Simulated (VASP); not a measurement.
# PaSi2 (P6/mmm) in VASP: further runs

Aim: see how the results for PaSi2 move with the level of theory and the settings. Levels: r2SCAN, PBE. Tasks: single point.

Everything below comes from runs of VASP 6.6.1. Logs are shortened: lines on timing, memory, paths and dates and some standing lists are left out, and cuts for length are marked.

## Step 1: The cell of the first run

It takes space group P6/mmm (No. 191, hexagonal). The conventional cell has a = 4.050 Å, b = 4.050 Å, c = 3.928 Å, α = 90.00°, β = 90.00°, γ = 120.00°. Pa (site symmetry 6/mmm) has 12 Si at 3.05 Å and 8 Pa at 3.93 to 4.05 Å within 4.1 Å. Within 3.1 Å of Si (site symmetry -6m2) lie 3 Si at 2.34 Å and 6 Pa at 3.05 Å.

## Step 2: Single point, r2SCAN, collinear spin

POSCAR reads:

```
PaSi2
1.0
    4.0500848418      0.0000000000      0.0000000000
   -2.0250424209      3.5074763605      0.0000000000
    0.0000000000      0.0000000000      3.9283000279
Pa Si
1 2
Direct
    0.0000000000      0.0000000000      0.0000000000
    0.3333333333      0.6666666667      0.5000000000
    0.6666666667      0.3333333333      0.5000000000
```

INCAR.step1 reads:

```
SYSTEM = PaSi2
PREC     = Accurate       ! precision mode
ENCUT    = 520            ! plane-wave cutoff, eV
ISMEAR   = 0              ! smearing method
SIGMA    = 0.05           ! smearing width, eV
LREAL    = .False.        ! projectors in reciprocal space
LASPH    = .True.         ! aspherical terms in the spheres
NELM     = 150            ! most SCF steps
ISPIN    = 2              ! spin polarisation
MAGMOM   = 2 0 0          ! initial moments
LMAXMIX  = 6              ! l up to which the mixer works
NBANDS   = 22             ! bands
GGA      = PE             ! functional
ALGO     = Normal         ! electronic algorithm
EDIFF    = 1E-4           ! SCF threshold, eV
LWAVE    = .True.         ! write WAVECAR
LCHARG   = .False.        ! write CHGCAR
```

INCAR.step2 reads:

```
SYSTEM = PaSi2
PREC     = Accurate       ! precision mode
ENCUT    = 520            ! plane-wave cutoff, eV
EDIFF    = 1E-7           ! SCF threshold, eV
ISMEAR   = 0              ! smearing method
SIGMA    = 0.05           ! smearing width, eV
LREAL    = .False.        ! projectors in reciprocal space
LASPH    = .True.         ! aspherical terms in the spheres
NELM     = 150            ! most SCF steps
ALGO     = Normal         ! electronic algorithm
ISIF     = 2              ! what is computed and relaxed
LWAVE    = .False.        ! write WAVECAR
LCHARG   = .False.        ! write CHGCAR
ISPIN    = 2              ! spin polarisation
MAGMOM   = 2 0 0          ! initial moments
LORBIT   = 11             ! projections on sites
LMAXMIX  = 6              ! l up to which the mixer works
METAGGA  = R2SCAN         ! meta-GGA
LMIXTAU  = .True.       
NBANDS   = 22             ! bands
ISTART   = 1
```

KPOINTS reads:

```
regular mesh
0
Gamma
  10 10 10
  0 0 0
```

Potentials or basis: VASP PAW PBE potentials, release 64 (Pa, Si).

Command:

```
$ cat potpaw_PBE.64/Pa/POTCAR potpaw_PBE.64/Si/POTCAR > POTCAR
$ cp INCAR.step1 INCAR
$ mpirun -np 1 vasp_std > vasp.out
$ cp INCAR.step2 INCAR
$ mpirun -np 1 vasp_std > vasp.out
```

OUTCAR:

```text
SYSTEM = PaSi2
   PREC = Accurate
   ENCUT = 520
   EDIFF = 1E-7
   ISMEAR = 0
   LREAL = .False.
   LASPH = .True.
   NELM = 150
   ISIF = 2
   ISPIN = 2
   LORBIT = 11
   METAGGA = R2SCAN
   ISTART = 1

 ion  position               nearest neighbor table
   1  0.000  0.000  0.000-   2 3.05   3 3.05   2 3.05   3 3.05   3 3.05   3 3.05   2 3.05   2 3.05
                             3 3.05   3 3.05   2 3.05   2 3.05
   2  0.333  0.667  0.500-   3 2.34   3 2.34   3 2.34   1 3.05   1 3.05   1 3.05   1 3.05   1 3.05
                             1 3.05
   3  0.667  0.333  0.500-   2 2.34   2 2.34   2 2.34   1 3.05   1 3.05   1 3.05   1 3.05   1 3.05
                             1 3.05

  LATTYP: Found a hexagonal cell.
 ALAT       =     4.0500848418
 C/A-ratio  =     0.9699303055

  Lattice vectors:

 A1 = (   4.0500848418,   0.0000000000,   0.0000000000)
 A2 = (  -2.0250424209,   3.5074763605,   0.0000000000)
 A3 = (   0.0000000000,   0.0000000000,   3.9283000279)

Analysis of symmetry for initial positions (statically):
=====================================================================
 Subroutine PRICEL returns:
 Original cell was already a primitive cell.

 Routine SETGRP: Setting up the symmetry group for a
 hexagonal supercell.

 Subroutine GETGRP returns: Found 24 space group operations
 (whereof 24 operations were pure point group operations)
 out of a pool of 24 trial point group operations.

The static configuration has the point symmetry D_6h.

Analysis of symmetry for dynamics (positions and initial velocities):
=====================================================================
 Subroutine PRICEL returns:
 Original cell was already a primitive cell.

 Routine SETGRP: Setting up the symmetry group for a
 hexagonal supercell.

 Subroutine GETGRP returns: Found 24 space group operations
 (whereof 24 operations were pure point group operations)
 out of a pool of 24 trial point group operations.

The dynamic configuration has the point symmetry D_6h.

Analysis of structural, dynamic, and magnetic symmetry:
=====================================================================
 Subroutine PRICEL returns:
 Original cell was already a primitive cell.

 Routine SETGRP: Setting up the symmetry group for a
 hexagonal supercell.

 Subroutine GETGRP returns: Found 24 space group operations
 (whereof 24 operations were pure point group operations)
 out of a pool of 24 trial point group operations.

The overall configuration has the point symmetry D_6h.

 Subroutine INISYM returns: Found 24 space group operations
 (whereof 24 operations are pure point group operations),
 and found     1 'primitive' translations

----------------------------------------------------------------------------------------

                                     Primitive cell

  volume of cell :      55.8038

  direct lattice vectors                    reciprocal lattice vectors
     4.050084842  0.000000000  0.000000000     0.246908408  0.142552636  0.000000000
    -2.025042421  3.507476361  0.000000000     0.000000000  0.285105271  0.000000000
     0.000000000  0.000000000  3.928300028     0.000000000  0.000000000  0.254563041

  length of vectors
     4.050084842  4.050084842  3.928300028     0.285105271  0.285105271  0.254563041

  position of ions in fractional coordinates (direct lattice)
     0.000000000  0.000000000  0.000000000
     0.333333333  0.666666667  0.500000000
     0.666666667  0.333333333  0.500000000

  ion indices of the primitive-cell ions
   primitive index   ion index
                 1           1
                 2           2
                 3           3

----------------------------------------------------------------------------------------

 KPOINTS: regular mesh

Automatic generation of k-mesh.
 Grid dimensions read from file:
 generate k-points for:   10   10   10

 Generating k-lattice:

  Cartesian coordinates                     Fractional coordinates (reciprocal lattice)
     0.024690841  0.014255264  0.000000000     0.100000000  0.000000000  0.000000000
     0.000000000  0.028510527  0.000000000     0.000000000  0.100000000  0.000000000
     0.000000000  0.000000000  0.025456304     0.000000000  0.000000000  0.100000000

  Length of vectors
     0.028510527  0.028510527  0.025456304

  Shift w.r.t. Gamma in fractional coordinates (k-lattice)
     0.000000000  0.000000000  0.000000000

 Subroutine IBZKPT returns following result:
 ===========================================

 Found     84 irreducible k-points:

 Following reciprocal coordinates:
            Coordinates               Weight
  0.000000  0.000000  0.000000      1.000000
  0.100000  0.000000  0.000000      6.000000
  0.200000  0.000000  0.000000      6.000000
  0.300000  0.000000  0.000000      6.000000
  0.400000  0.000000  0.000000      6.000000
  0.500000  0.000000  0.000000      3.000000
[... 16 lines left out ...]
  0.300000  0.100000  0.100000     24.000000
  0.400000  0.100000  0.100000     24.000000
 [... further k-points ...]
   k-points           NKPTS =     84   k-points in BZ     NKDIM =     84   number of bands    NBANDS=     22
   number of dos      NEDOS =    301   number of ions     NIONS =      3
   total plane-waves  NPLWV =  27000
   dimension x,y,z NGX =    30 NGY =   30 NGZ =   30
   dimension x,y,z NGXF=    60 NGYF=   60 NGZF=   60
   ions per type =               1   2
   NGX,Y,Z   is equivalent  to a cutoff of  12.31, 12.31, 12.70 a.u.
   NGXF,Y,Z  is equivalent  to a cutoff of  24.63, 24.63, 25.39 a.u.
 SYSTEM =  PaSi2
   PREC   = accura    normal or accurate (medium, high low for compatibility)
   ISTART =      1    job   : 0-new  1-cont  2-samecut
   ICHARG =      0    charge: 1-file 2-atom 10-const
   ISPIN  =      2    spin polarized calculation?
   LNONCOLLINEAR =      F non collinear calculations
   LSORBIT =      F    spin-orbit coupling
   LASPH  =      T    aspherical Exc in radial PAW
   ENCUT  =  520.0 eV  38.22 Ry    6.18 a.u.   7.53  7.53  7.30*2*pi/ulx,y,z
   NELM   =    150;   NELMIN=  2; NELMDL=  0     # of ELM steps
   EDIFF  = 0.1E-06   stopping-criterion for ELM
   LREAL  =      F    real-space projection
   EDIFFG = 0.1E-05   stopping-criterion for IOM
   NSW    =      0    number of steps for IOM
   IBRION =     -1    ionic relax: 0-MD 1-quasi-New 2-CG
   NFREE  =      0    steps in history (QN), initial steepest desc. (CG)
   ISIF   =      2    stress and relaxation
   ISYM   =      2    0-nonsym 1-usesym 2-fastsym
   POTIM  = 0.5000    time-step for ionic-motion
   TEBEG  =    0.0;   TEEND  =   0.0 temperature during run
   PSTRESS=    0.0 pullay stress
   NELECT =      21.0000    total number of electrons
   NUPDOWN=      -1.0000    fix difference up-down
   EMIN   =  10.00;   EMAX   =-10.00  energy-range for DOS
[... 5 lines left out ...]
     AMIX     =   0.40;   BMIX     =  1.00
     AMIX_MAG =   1.60;   BMIX_MAG =  1.00
  volume/ion in A,a.u.               =      18.60       125.53
  Fermi-wavevector in a.u.,A,eV,Ry     =   1.181935  2.233532 19.006920  1.396969
  Thomas-Fermi vector in A             =   2.318198
   LORBIT       =     11    0 simple, 1 ext, 2 COOP (PROOUT), +10 PAW based schemes
   METAGGA = R2SCAN    functional components
   LHFCALC =     F    Hartree Fock is set to
   AEXX    =    0.0000 exact exchange contribution
   IVDW    =     0    specifies the selected vdW correction
   LEPSILON=     F    determine dielectric tensor
   LRPA    =     F    only Hartree local field effects (RPA)
 spin polarized calculation
 Gauss-broadening in eV      SIGMA  =   0.05
  energy-cutoff  :      520.00
  volume of cell :       55.80
 maximum number of plane-waves:      1527
   NGX = 15   NGY = 15   NGZ = 15

 number of electron      20.9999999 magnetization      -0.0001764

 number of electron      20.9999999 magnetization       0.0000001

 Free energy of the ion-electron system (eV)
  ---------------------------------------------------
  ext. energy  EPLUGINS =         0.00000000
  ---------------------------------------------------
  free energy    TOTEN  =       -95.96933283 eV

  energy without entropy =      -95.96659236  energy(sigma->0) =      -95.96796260

 E-fermi :  11.0499     XC(G=0): -12.1983

 val. band max:       11.0320957659   @ k =   0.2000   0.1000   0.5000
 cond. band min:      11.0561940833   @ k =   0.1000   0.0000   0.3000
 fundamental gap:      0.0240983175
 Fermi energy:        11.0499015589

 spin component 1

 k-point     1 :       0.0000    0.0000    0.0000
  band No.  band energies     occupation
      1     -32.3789      1.00000
      2      -8.2500      1.00000
      3      -8.2397      1.00000
      4      -8.2397      1.00000
      5      -1.7923      1.00000
      6       6.9939      1.00000
[... 574 lines left out ...]
      6       2.2506      1.00000
[... 14 lines left out ...]
     21      16.3035      0.00000
     22      17.2173      0.00000

 [... further k-points ...]

 spin component 2

 k-point     1 :       0.0000    0.0000    0.0000
  band No.  band energies     occupation
      1     -32.3789      1.00000
      2      -8.2500      1.00000
      3      -8.2397      1.00000
      4      -8.2397      1.00000
      5      -1.7923      1.00000
      6       6.9939      1.00000
[... 574 lines left out ...]
      6       2.2506      1.00000
[... 14 lines left out ...]
     21      16.3035      0.00000
     22      17.2173      0.00000

 [... further k-points ...]

------------------------ aborting loop because EDIFF is reached ----------------------------------------

  FORCE on cell =-STRESS in cart. coord.  units (eV):
  Direction    XX          YY          ZZ          XY          YZ          ZX
  --------------------------------------------------------------------------------------
  -------------------------------------------------------------------------------------
  Total       -0.5435161     -0.5435161     -0.3391467      0.0000000      0.0000000      0.0000000
  in kB      -15.6048452    -15.6048452     -9.7372133      0.0000000      0.0000000      0.0000000
  external PRESSURE =     -13.6489679 kB  Pullay stress =       0.0000000 kB

 VOLUME and BASIS-vectors are now :
 -----------------------------------------------------------------------------
  energy-cutoff  :      520.00
  volume of cell :       55.80
      direct lattice vectors                 reciprocal lattice vectors
     4.050084842  0.000000000  0.000000000     0.246908408  0.142552636  0.000000000
    -2.025042421  3.507476361  0.000000000     0.000000000  0.285105271  0.000000000
     0.000000000  0.000000000  3.928300028     0.000000000  0.000000000  0.254563041

 POSITION                                       TOTAL-FORCE (eV/Angst)
 -----------------------------------------------------------------------------------
      0.00000      0.00000      0.00000         0.000000      0.000000      0.000000
     -0.00000      2.33832      1.96415        -0.000000      0.000000      0.000000
      2.02504      1.16916      1.96415         0.000000     -0.000000      0.000000
 -----------------------------------------------------------------------------------
    total drift:                                0.000000     -0.000000      0.000000

  FREE ENERGIE OF THE ION-ELECTRON SYSTEM (eV)
  ---------------------------------------------------
  free  energy   TOTEN  =       -95.9693328332 eV

  energy  without entropy=      -95.9665923624  energy(sigma->0) =      -95.96796260

 total charge

# of ion       s       p       d       f       tot
--------------------------------------------------
    1        2.116   5.895   1.239   1.303  10.553
    2        0.731   0.972   0.000   0.000   1.704
    3        0.731   0.972   0.000   0.000   1.704
--------------------------------------------------
tot          3.578   7.840   1.239   1.303  13.960

 magnetization (x)

# of ion       s       p       d       f       tot
--------------------------------------------------
    1        0.000   0.000   0.000   0.000   0.000
    2       -0.000  -0.000   0.000   0.000  -0.000
    3       -0.000  -0.000   0.000   0.000  -0.000
--------------------------------------------------
tot         -0.000   0.000   0.000   0.000   0.000
```

It took 5.7 min on 1 thread of Intel Xeon 6975P-C (Granite Rapids), shared host; peak memory 0.33 GiB.

What came out:

```yaml
Free_energy: -95.9693 eV
Pressure: -1.4 GPa
Net_moment: 0.00 μB per cell
Valence_electrons_inside_the_program's_atomic_spheres: Pa 10.55; Si 1.70
```

Stress tensor (GPa, compression positive):
```
-1.56  0.00  0.00
 0.00 -1.56  0.00
 0.00  0.00 -0.97
```

Caveat: the PAW data sets were made with another functional, which shifts forces and pressure a little; spin-orbit coupling is left out, which moves the levels of the heavy elements.

## Step 3: Single point, PBE, collinear spin

This run uses another cell than the first one, of 23.00 Å³/atom.

INCAR reads:

```
SYSTEM = PaSi2
ALGO = Normal
EDIFF = 1E-6
ENCUT = 520
GGA = PE
ISIF = 2
ISMEAR = 0
ISPIN = 2
LASPH = .TRUE.
LCHARG = .TRUE.
LELF = .TRUE.
LMAXMIX = 6
LORBIT = 11
LREAL = .FALSE.
LVHAR = .TRUE.
LWAVE = .FALSE.
MAGMOM = 2 0 0
NBANDS = 22
NELM = 150
PREC = Accurate
SIGMA = 0.05
```

KPOINTS reads:

```
k-points
0
G
  6 6 4
  0 0 0
```

POSCAR reads:

```
PaSi2
1.0
    4.1902991039      0.0000000000      0.0000000000
   -2.0951495520      3.6289054735      0.0000000000
    0.0000000000      0.0000000000      4.5370969034
Pa Si
1 2
Direct
    0.0000000000      0.0000000000      0.0000000000
    0.3333333333      0.6666666667      0.5000000000
    0.6666666667      0.3333333333      0.5000000000
```

Potentials or basis: VASP PAW PBE potentials, release 64 (Pa, Si).

Command:

```
$ cat potpaw_PBE.64/Pa/POTCAR potpaw_PBE.64/Si/POTCAR > POTCAR
$ mpirun -np 1 vasp_std > vasp.out
```

It took 32 s on 1 thread of Intel Xeon 6975P-C (Granite Rapids), shared host; peak memory 0.24 GiB.

The run converged. Its results:

```yaml
Free_energy: -20.8150 eV
Pressure: -16.3 GPa
Net_moment: 0.76 μB per cell
Site_moments: Pa +0.59; Si +0.00 μB
Valence_electrons_inside_the_program's_atomic_spheres: Pa 10.29; Si 1.60
```

Stress tensor (GPa, compression positive):
```
-13.23   0.00   0.00
  0.00 -13.23   0.00
  0.00   0.00 -22.44
```

Levels at points of the mesh, in eV from the Fermi level:
Spin up:
| k point | band 9 | band 10 | band 11 | band 12 | band 13 | band 14 |
| --- | --- | --- | --- | --- | --- | --- |
| (0.00, 0.00, 0.00) | -2.07 | -1.89 | -0.32 | -0.32 | 0.20 | 0.20 |
| (0.50, 0.00, 0.00) | -2.56 | -0.90 | 0.08 | 0.17 | 0.56 | 0.57 |
| (0.00, 0.00, 0.50) | -0.86 | -0.86 | -0.85 | -0.44 | 0.09 | 0.28 |
| (0.50, 0.00, 0.50) | -2.15 | -0.83 | 0.18 | 0.29 | 0.46 | 0.49 |
Spin down:
| k point | band 7 | band 8 | band 9 | band 10 | band 11 | band 12 | band 13 | band 14 |
| --- | --- | --- | --- | --- | --- | --- | --- | --- |
| (0.00, 0.00, 0.00) | -2.95 | -2.50 | -1.88 | -1.81 | -0.03 | -0.03 | 0.49 | 0.49 |
| (0.50, 0.00, 0.00) | -3.49 | -3.02 | -2.43 | -0.75 | 0.41 | 0.53 | 0.87 | 0.87 |
| (0.00, 0.00, 0.50) | -2.58 | -2.58 | -0.83 | -0.71 | -0.71 | -0.24 | 0.30 | 0.47 |
| (0.50, 0.00, 0.50) | -4.12 | -3.20 | -2.07 | -0.68 | 0.52 | 0.67 | 0.76 | 0.84 |

Caveat: the stress differs along the axes, from -22 to -13 GPa; spin-orbit coupling is left out, which moves the levels of the heavy elements.
